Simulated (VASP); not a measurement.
# BAs: single point with HSE06

BAs:

```
B As
1.0
     2.87870    0.00000    0.00000
     0.00000    2.87870    0.00000
     0.00000    0.00000    2.87870
B As
1 1
Direct
  0.50000 0.50000 0.50000
  0.00000 0.00000 0.00000
```

```
Program                            : VASP 6.6.1
Task                               : single point
Functional                         : HSE06
Potentials or basis                : VASP PAW PBE potentials, release 64 (B, As)
Cutoff                             : 520 eV
k mesh                             : 5 × 5 × 5
Occupations                        : fermi-dirac, width 0.05 eV
Spin                               : no spin polarisation
Dipole correction                  : no
Grid for exact exchange (PRECFOCK) : Normal
Further INCAR settings             : ALGO = Normal; EDIFF = 1e-06; NBANDS = 11
Share of exact exchange            : 0.25
Screening parameter                : 0.2079 1/Å
```

- Pressure: -0.4 GPa
- Band gap on the k mesh: zero (bands 4 and 5 overlap by 4.06 eV)

Levels at points of the mesh, in eV from the Fermi level:
```tsv
k point	band 1	band 2	band 3	band 4	band 5	band 6	band 7	band 8	band 9
(0.00, 0.00, 0.00)	-18.55	-1.39	-1.39	-1.39	0.17	5.74	5.74	10.87	10.87
```

It took 83 s on 1 thread of Intel(R) Xeon(R) 6975P-C (Granite Rapids), with other jobs on the host, peak memory 0.24 GiB.

Caveat: the k points lie up to 0.44 Å⁻¹ apart, too coarse for converged energies and pressures of a metal; the PAW data sets were made with another functional, which shifts forces and pressure a little.
